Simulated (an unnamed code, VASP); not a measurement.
**Sn: VASP beside the unnamed code**

```
Sn
1.0
    -2.06899    2.06899    1.69333
     2.06899   -2.06899    1.69333
     2.06899    2.06899   -1.69333
Sn
1
Cartesian
  0.0000 0.0000 0.0000
```

Alike in both runs: task single point; functional PBE0; k mesh 6 × 6 × 6; occupations fermi-dirac, width 0.05 eV; no spin polarisation.

|  | VASP | unnamed code |
| --- | --- | --- |
| version | VASP 6.6.1 | unnamed code |
| potentials or method | VASP PAW PBE potentials, release 64 (Sn_d) | unnamed-code PAW |
| plane-wave cutoff (eV) | 520 | 420 |
| valence electrons in the cell | 14 | 14 |

The unnamed code gave:

* gap on the k mesh at the Fermi level (eV): none
* pressure (GPa): -2.6
* traceless stress, the component that is largest in VASP (GPa): -1.80

Question: What did VASP give for the same quantities?

Answer: gap on the k mesh at the Fermi level (eV): none; pressure (GPa): -2.7; traceless stress, the component that is largest in VASP (GPa): -1.77.

A gap of «none» marks a metal or a gap that the smearing closes. The functional is the same, so the differences come from potentials, cutoffs and numerics.

The k mesh is coarse, so the values compare programs but aren't converged.

Run times:

|  | VASP | unnamed code |
| --- | --- | --- |
| wall time | not given | 12 s |
| run on | 1 core | 2 threads |
| processor | AMD EPYC 7R13 | AMD EPYC 7R13 (Zen 3) |
| GPUs | none | 1 NVIDIA H100 GPU |
| launch command | `mpirun -np 1 vasp_std > vasp.out` | not recorded |

Each time is that of a single run on a shared host, so it is rough. A run may also have computed things that aren't shown. The unnamed code was a development build.
